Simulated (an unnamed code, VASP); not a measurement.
Si3BTe2 in VASP and in the unnamed code

Contents of INCAR:

```
PREC = Accurate
ENCUT = 600
EDIFF = 1E-7
ISMEAR = 0
SIGMA = 0.1
LREAL = False
LASPH = True
NELM = 60
ALGO = Normal
ISIF = 3
LWAVE = False
LCHARG = False
GGA = PE
IBRION = 2
NSW = 100
EDIFFG = -0.01
```

KPOINTS

```
Automatic mesh
0
Gamma
  6 6 10
```

The input POSCAR:

```
Si3BTe2
1.0
    6.6411601449      0.0000000000      0.0000000000
   -3.3205800725      5.7514133961      0.0000000000
    0.0000000000      0.0000000000      4.0942619278
Si B Te
3 1 2
Direct
    0.5000000000      0.0000000000      0.5000000000
    0.5000000000      0.5000000000      0.5000000000
    0.0000000000      0.5000000000      0.5000000000
    0.0000000000      0.0000000000      0.0000000000
    0.3333333333      0.6666666667      0.0000000000
    0.6666666667      0.3333333333      0.0000000000
```

Input for the unnamed code:

```yaml
crystal:
  lattice:
    - [6.6411601449, 0.0, 0.0]
    - [-3.3205800725, 5.7514133961, 0.0]
    - [0.0, 0.0, 4.0942619278]
  atoms:
    - { symbol: Si, position: [0.5, 0.0, 0.5] }
    - { symbol: Si, position: [0.5, 0.5, 0.5] }
    - { symbol: Si, position: [0.0, 0.5, 0.5] }
    - { symbol: B, position: [0.0, 0.0, 0.0] }
    - { symbol: Te, position: [0.3333333333, 0.6666666667, 0.0] }
    - { symbol: Te, position: [0.6666666667, 0.3333333333, 0.0] }
basis:
  ecutwfc: 420
kpoints:
  mp_grid: { grid: [6, 6, 10] }
hamiltonian:
  xc: pbe
scf:
  occupations: { method: gaussian, width: 0.1 }
output:
  forces: true
  stress: true
  eigenvalues: true
  write_density: true
  write_potential: true
  elf: true
  volumetric_format: npy
relax:
  adjacent_minimum: "off"
  f_tol: 0.01
  max_steps: 80
  cell: { stress_tol: 0.05 }
```

Change from the starting cell: species swapped into the LuB2Ru3 type (P6/mmm, No. 191).

Alike in both runs: task relaxation of cell and atoms; functional PBE; k mesh 6 × 6 × 10; occupations gaussian, width 0.1 eV; no spin polarisation.

|  | VASP | unnamed code |
| --- | --- | --- |
| version | VASP 6.6.1 | unnamed code |
| potentials or method | VASP PAW PBE potentials, release 64 (Si, B, Te) | scalar-relativistic, plane waves, PAW |
| plane-wave cutoff (eV) | 600 | 420 |
| valence electrons in the cell | 27 | 47 |

```csv
,VASP,unnamed code,unnamed code less VASP
"gap on the k mesh at the Fermi level, each at its own relaxed structure (eV)",none,none,-
relaxed volume (Å³/atom),21.66,21.66,-0.004
relaxed length of the cell vector where the two differ most in proportion (Å),5.614,5.614,-0.0005
```

A gap of «none» marks a metal or a gap that the smearing closes. VASP's potentials hold 27 valence electrons a cell and the unnamed code's 47, so a difference there can come from the potentials and not from the codes.

Spin-orbit coupling is off throughout. Noted on VASP's run: the volume moved by over 15 %.

How long it took:

|  | VASP | unnamed code |
| --- | --- | --- |
| wall time | not given | 120 s |
| run on | 1 core | 1 thread |
| processor | AMD EPYC 9R45 (Zen 5) | Intel Xeon 6975P-C (Granite Rapids) |
| launch command | `mpirun -np 1 vasp_std > vasp.out` | `dft run input.yaml --threads 1 --pin off --max-ram 2560MiB --backend cpu --events-out ev --progress --plain --runs-dir out` |

Each time is that of a single run on a host shared with other jobs, which can slow it. The unnamed code's time covers its whole relaxation, of 18 steps. The unnamed code was a development build.
